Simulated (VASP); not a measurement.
# InGaN (P-6m2) in VASP: a series of runs, part 3 of 4

VASP 6.6.1. The steps go on from the part before.

### Step 4. Single point, PBE, collinear spin, ferromagnetic start

This run uses another cell than the first one, of 18.74 Å³/atom.

Contents of INCAR:

```
PREC = Accurate
ENCUT = 520
EDIFF = 1E-6
ISMEAR = 0
SIGMA = 0.1
LREAL = False
LASPH = True
NELM = 150
ALGO = Normal
ISIF = 2
LWAVE = False
LCHARG = False
ISPIN = 2
MAGMOM = 0 0 1.27
LORBIT = 11
GGA = PE
NBANDS = 26
```

Contents of KPOINTS:

```
Automatic mesh
0
Gamma
  6 6 6
```

Contents of POSCAR:

```
InGaN
1.0
    4.5798084943      0.0000000000      0.0000000000
   -2.2899042471      3.9662305005      0.0000000000
    0.0000000000      0.0000000000      3.0951733113
In Ga N
1 1 1
Direct
    0.3333333333      0.6666666667      0.5000000000
    0.0000000000      0.0000000000      0.5000000000
    0.6666666667      0.3333333333      0.0000000000
```

Potentials or basis: VASP PAW PBE potentials, release 64 (In_d, Ga_d, N).

Launch:

```console
$ cat potpaw_PBE.64/In_d/POTCAR potpaw_PBE.64/Ga_d/POTCAR potpaw_PBE.64/N/POTCAR > POTCAR
$ mpirun -np 1 vasp_std > vasp.out
```

OUTCAR:

```text
PREC = Accurate
   ENCUT = 520
   EDIFF = 1E-6
   ISMEAR = 0
   LREAL = False
   LASPH = True
   NELM = 150
   ISIF = 2
   ISPIN = 2
   LORBIT = 11
   GGA = PE

 ion  position               nearest neighbor table
   1  0.333  0.667  0.500-   2 2.64   2 2.64   2 2.64
   2  0.000  0.000  0.500-   1 2.64   1 2.64   1 2.64
   3  0.667  0.333  0.000-

  LATTYP: Found a hexagonal cell.
 ALAT       =     4.5798084943
 C/A-ratio  =     0.6758302918

  Lattice vectors:

 A1 = (   4.5798084943,   0.0000000000,   0.0000000000)
 A2 = (  -2.2899042471,   3.9662305005,   0.0000000000)
 A3 = (   0.0000000000,   0.0000000000,   3.0951733113)

Analysis of symmetry for initial positions (statically):
=====================================================================
 Subroutine PRICEL returns:
 Original cell was already a primitive cell.

 Routine SETGRP: Setting up the symmetry group for a
 hexagonal supercell.

 Subroutine GETGRP returns: Found 12 space group operations
 (whereof 12 operations were pure point group operations)
 out of a pool of 24 trial point group operations.

The static configuration has the point symmetry D_3h.

Analysis of symmetry for dynamics (positions and initial velocities):
=====================================================================
 Subroutine PRICEL returns:
 Original cell was already a primitive cell.

 Routine SETGRP: Setting up the symmetry group for a
 hexagonal supercell.

 Subroutine GETGRP returns: Found 12 space group operations
 (whereof 12 operations were pure point group operations)
 out of a pool of 24 trial point group operations.

The dynamic configuration has the point symmetry D_3h.

Analysis of structural, dynamic, and magnetic symmetry:
=====================================================================
 Subroutine PRICEL returns:
 Original cell was already a primitive cell.

 Routine SETGRP: Setting up the symmetry group for a
 hexagonal supercell.

 Subroutine GETGRP returns: Found 12 space group operations
 (whereof 12 operations were pure point group operations)
 out of a pool of 24 trial point group operations.

The overall configuration has the point symmetry D_3h.

 Subroutine INISYM returns: Found 12 space group operations
 (whereof 12 operations are pure point group operations),
 and found     1 'primitive' translations

----------------------------------------------------------------------------------------

                                     Primitive cell

  volume of cell :      56.2225

  direct lattice vectors                    reciprocal lattice vectors
     4.579808494  0.000000000  0.000000000     0.218349741  0.126064282  0.000000000
    -2.289904247  3.966230501  0.000000000     0.000000000  0.252128564  0.000000000
     0.000000000  0.000000000  3.095173311     0.000000000  0.000000000  0.323083685

  length of vectors
     4.579808494  4.579808494  3.095173311     0.252128564  0.252128564  0.323083685

  position of ions in fractional coordinates (direct lattice)
     0.333333333  0.666666667  0.500000000
     0.000000000  0.000000000  0.500000000
     0.666666667  0.333333333  0.000000000

  ion indices of the primitive-cell ions
[... 59 lines left out ...]
   number of dos      NEDOS =    301   number of ions     NIONS =      3
   total plane-waves  NPLWV =  31104
   dimension x,y,z NGX =    36 NGY =   36 NGZ =   24
   dimension x,y,z NGXF=    72 NGYF=   72 NGZF=   48
   ions per type =               1   1   1
   NGX,Y,Z   is equivalent  to a cutoff of  13.07, 13.07, 12.89 a.u.
   NGXF,Y,Z  is equivalent  to a cutoff of  26.14, 26.14, 25.78 a.u.
 SYSTEM =  unknown system
   PREC   = accura    normal or accurate (medium, high low for compatibility)
   ISTART =      0    job   : 0-new  1-cont  2-samecut
   ICHARG =      2    charge: 1-file 2-atom 10-const
   ISPIN  =      2    spin polarized calculation?
   LNONCOLLINEAR =      F non collinear calculations
   LSORBIT =      F    spin-orbit coupling
   LASPH  =      T    aspherical Exc in radial PAW
   ENCUT  =  520.0 eV  38.22 Ry    6.18 a.u.   8.52  8.52  5.75*2*pi/ulx,y,z
   NELM   =    150;   NELMIN=  2; NELMDL= -5     # of ELM steps
   EDIFF  = 0.1E-05   stopping-criterion for ELM
   LREAL  =      F    real-space projection
[... 7 lines left out ...]
   TEBEG  =    0.0;   TEEND  =   0.0 temperature during run
   PSTRESS=    0.0 pullay stress
   NELECT =      31.0000    total number of electrons
   NUPDOWN=      -1.0000    fix difference up-down
   EMIN   =  10.00;   EMAX   =-10.00  energy-range for DOS
   EFERMI =   0.00;   METHOD = LEGACY
   ISMEAR =     0;   SIGMA  =   0.10  broadening in eV -4-tet -1-fermi 0-gaus
   EFERMI_NEDOS =   21; number of points for ismear=-14 and -15
   IALGO  =     38    algorithm
   IMIX   =      4    mixing-type and parameters
     AMIX     =   0.40;   BMIX     =  1.00
     AMIX_MAG =   1.60;   BMIX_MAG =  1.00
  volume/ion in A,a.u.               =      18.74       126.47
  Fermi-wavevector in a.u.,A,eV,Ry     =   1.342431  2.536827 24.519346  1.802121
  Thomas-Fermi vector in A             =   2.470585
   LORBIT       =     11    0 simple, 1 ext, 2 COOP (PROOUT), +10 PAW based schemes
   GGA     = PE    functional components
   LHFCALC =     F    Hartree Fock is set to
   AEXX    =    0.0000 exact exchange contribution
   IVDW    =     0    specifies the selected vdW correction
   LEPSILON=     F    determine dielectric tensor
   LRPA    =     F    only Hartree local field effects (RPA)
 spin polarized calculation
 Gauss-broadening in eV      SIGMA  =   0.10
  energy-cutoff  :      520.00
  volume of cell :       56.22
 maximum number of plane-waves:      1553
 NGX is ok and might be reduce to    36

 number of electron      30.9999979 magnetization       1.0275007

 Free energy of the ion-electron system (eV)
  ---------------------------------------------------
  ext. energy  EPLUGINS =         0.00000000
  ---------------------------------------------------
  free energy    TOTEN  =        -9.51210074 eV

  energy without entropy =       -9.50495145  energy(sigma->0) =       -9.50852609

 E-fermi :   5.4264     XC(G=0): -10.4496

 val. band max:        5.4118570297   @ k =   0.5000   0.0000   0.5000
 cond. band min:       5.4369551382   @ k =   0.3333   0.1667   0.3333
 fundamental gap:      0.0250981086
 Fermi energy:         5.4264450690

 spin component 1

 k-point     1 :       0.0000    0.0000    0.0000
  band No.  band energies     occupation
      1      -9.8866      1.00000
      2      -9.7258      1.00000
      3      -9.7258      1.00000
      4      -9.6505      1.00000
      5      -9.6505      1.00000
      6      -9.4735      1.00000
[... 685 lines left out ...]
     25      18.3506      0.00000
     26      19.3840      0.00000

 [... further k-points ...]

 spin component 2

 k-point     1 :       0.0000    0.0000    0.0000
  band No.  band energies     occupation
      1      -9.8906      1.00000
      2      -9.7324      1.00000
      3      -9.7324      1.00000
      4      -9.6551      1.00000
      5      -9.6551      1.00000
      6      -9.4746      1.00000
[... 685 lines left out ...]
     25      18.3814      0.00000
     26      19.5507      0.00000

 [... further k-points ...]
[... 5 lines left out ...]
  --------------------------------------------------------------------------------------
  -------------------------------------------------------------------------------------
  Total        0.0062477      0.0062477     -0.0051215      0.0000000      0.0000000     -0.0000000
  in kB        0.1780418      0.1780418     -0.1459487      0.0000000      0.0000000     -0.0000000
  external PRESSURE =       0.0700450 kB  Pullay stress =       0.0000000 kB

 VOLUME and BASIS-vectors are now :
 -----------------------------------------------------------------------------
  energy-cutoff  :      520.00
  volume of cell :       56.22
      direct lattice vectors                 reciprocal lattice vectors
     4.579808494  0.000000000  0.000000000     0.218349741  0.126064282  0.000000000
    -2.289904247  3.966230501  0.000000000     0.000000000  0.252128564  0.000000000
     0.000000000  0.000000000  3.095173311     0.000000000  0.000000000  0.323083685

 POSITION                                       TOTAL-FORCE (eV/Angst)
 -----------------------------------------------------------------------------------
     -0.00000      2.64415      1.54759        -0.000000      0.000000      0.000000
      0.00000      0.00000      1.54759         0.000000      0.000000      0.000000
      2.28990      1.32208      0.00000         0.000000      0.000000      0.000000
 -----------------------------------------------------------------------------------
    total drift:                                0.000003     -0.000002     -0.000000

  FREE ENERGIE OF THE ION-ELECTRON SYSTEM (eV)
  ---------------------------------------------------
  free  energy   TOTEN  =        -9.5121007391 eV

  energy  without entropy=       -9.5049514457  energy(sigma->0) =       -9.50852609

 total charge

# of ion       s       p       d       tot
------------------------------------------
    1        1.010   0.506   9.870  11.386
    2        1.097   0.477   9.952  11.526
    3        1.346   2.005   0.000   3.352
--------------------------------------------------
tot          3.453   2.988  19.822  26.263

 magnetization (x)

# of ion       s       p       d       tot
------------------------------------------
    1        0.036  -0.060   0.001  -0.024
    2        0.025  -0.068   0.001  -0.042
    3        0.018   0.822   0.000   0.840
--------------------------------------------------
tot          0.079   0.694   0.001   0.774
```

OSZICAR:

```text
N       E                     dE             d eps       ncg     rms          rms(c)
DAV:   1     0.247314932669E+03    0.24731E+03   -0.14332E+04  2972   0.183E+03
DAV:   2     0.199180140332E+02   -0.22740E+03   -0.21271E+03  3096   0.405E+02
DAV:   3    -0.965995247595E+01   -0.29578E+02   -0.28463E+02  3420   0.129E+02
DAV:   4    -0.107201550516E+02   -0.10602E+01   -0.10552E+01  3368   0.258E+01
DAV:   5    -0.107531914568E+02   -0.33036E-01   -0.33021E-01  4084   0.442E+00    0.735E+00
DAV:   6    -0.106938189562E+02    0.59373E-01   -0.86736E+00  4380   0.252E+01    0.863E+00
DAV:   7    -0.946043003837E+01    0.12334E+01   -0.14583E+00  3970   0.896E+00    0.221E+00
DAV:   8    -0.950544145611E+01   -0.45011E-01   -0.37018E-01  3154   0.289E+00    0.976E-01
DAV:   9    -0.951203580471E+01   -0.65943E-02   -0.42332E-02  3954   0.108E+00    0.318E-01
DAV:  10    -0.951158815926E+01    0.44765E-03   -0.71383E-03  3664   0.541E-01    0.191E-01
DAV:  11    -0.951199174466E+01   -0.40359E-03   -0.93876E-04  3384   0.198E-01    0.957E-02
DAV:  12    -0.951209225561E+01   -0.10051E-03   -0.37041E-04  4066   0.110E-01    0.460E-02
DAV:  13    -0.951209107844E+01    0.11772E-05   -0.79634E-05  3226   0.512E-02    0.259E-02
DAV:  14    -0.951209968011E+01   -0.86017E-05   -0.20017E-05  3242   0.226E-02    0.102E-02
DAV:  15    -0.951210069360E+01   -0.10135E-05   -0.45534E-06  2888   0.117E-02    0.375E-03
DAV:  16    -0.951210073911E+01   -0.45513E-07   -0.43990E-07  1714   0.437E-03
   1 F= -.95121007E+01 E0= -.95085261E+01  d E =-.714929E-02  mag=     1.0276
```

stdout:

```text
POSCAR found type information on POSCAR InGaN
 POSCAR found :  3 types and       3 ions
 scaLAPACK will be used
 LDA part: xc-table for (Slater+PW92), standard interpolation
 POSCAR, INCAR and KPOINTS ok, starting setup
 FFT: planning ... GRIDC
 FFT: planning ... GRID_SOFT
 FFT: planning ... GRID
 WAVECAR not read
 entering main loop
```

Wall time 51 s (1 thread of AMD EPYC 9R45 (Zen 5), shared host); peak memory 0.21 GiB.

What came out:

```
Free energy                                           : -9.5121 eV
Pressure                                              : 0.0 GPa
Band gap on the k mesh                                : zero (filled and empty bands overlap)
Net moment                                            : 1.03 μB per cell
Site moments                                          : In -0.02; Ga -0.04; N +0.84 μB
Valence electrons inside the program's atomic spheres : In 11.39; Ga 11.53; N 3.35
```

Caveat: spin-orbit coupling is left out, which moves the levels of the heavy elements.

(Continued in part 4 of 4.)

The gap in the log of VASP goes by the Fermi energy; the results here count the filled bands.